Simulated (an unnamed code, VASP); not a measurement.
# One calculation of Cu, two programs

File INCAR:

```
  ALGO = Normal
  EDIFF = 1E-6
  ENCUT = 520
  ISIF = 2
  ISMEAR = -1
  LASPH = T
  LCHARG = T
  LELF = T
  LREAL = F
  LVHAR = T
  LWAVE = F
  NBANDS = 12
  NELM = 60
  PREC = Accurate
  SIGMA = 0.1
```

Contents of KPOINTS:

```
k-points
0
Gamma
  22 22 22
```

File POSCAR:

```
Cu
1.0
    0.0000000000      1.7588202533      1.7588202533
    1.7588202533      0.0000000000      1.7588202533
    1.7588202533      1.7588202533      0.0000000000
Cu
1
Direct
    0.0000000000      0.0000000000      0.0000000000
```

Input for the unnamed code:

```yaml
crystal:
  lattice:
    - [0.0, 1.7588202533, 1.7588202533]
    - [1.7588202533, 0.0, 1.7588202533]
    - [1.7588202533, 1.7588202533, 0.0]
  atoms:
    - { symbol: Cu, position: [0.0, 0.0, 0.0] }
hamiltonian:
  xc: lda
  pseudopotentials:
    kind: paw
    paw:
      Cu: "pseudopotentials/Cu.paw"
basis:
  ecutwfc: 420
  fft_grid_basis: typed
kpoints:
  mp_grid: { grid: [22, 22, 22], shift: [0, 0, 0] }
magnetization:
  spin_polarized: false
scf:
  occupations: { method: fermi_dirac, width: 0.1 }
  lower_state_search: "off"
output:
  stress: true
```

Alike in both runs: task single point; functional LDA; k mesh 22 × 22 × 22; occupations fermi-dirac, width 0.1 eV; no spin polarisation.

|  | VASP | unnamed code |
| --- | --- | --- |
| version | VASP 6.6.1 | unnamed code |
| potentials or method | VASP PAW LDA potentials, release 64 (Cu), cutoff 520 eV | plane waves (420 eV) with PAW, scalar-relativistic |
| valence electrons in the cell | 11 | 19 |

```csv
,VASP,unnamed code,unnamed code less VASP
pressure (GPa),1.0,0.1,-0.85
```

LDA's correlation is that of Perdew and Zunger in VASP and of Perdew and Wang (1992) in the unnamed code. VASP's potentials hold 11 valence electrons a cell and the unnamed code's 19, so a difference there can come from the potentials and not from the codes.

Run times:

- unnamed code: 2.5 s of wall time on 2 threads of an Arm Neoverse N1, started by `dft run input.yaml --threads 2 --pin off --max-ram 5120MiB --backend cpu --events-out ev --progress --plain --runs-dir out`.

Each time is that of a single run on a host shared with other jobs, which can slow it. A time includes anything else that the run computed. The unnamed code was a development build. These times show the scale of the cost.
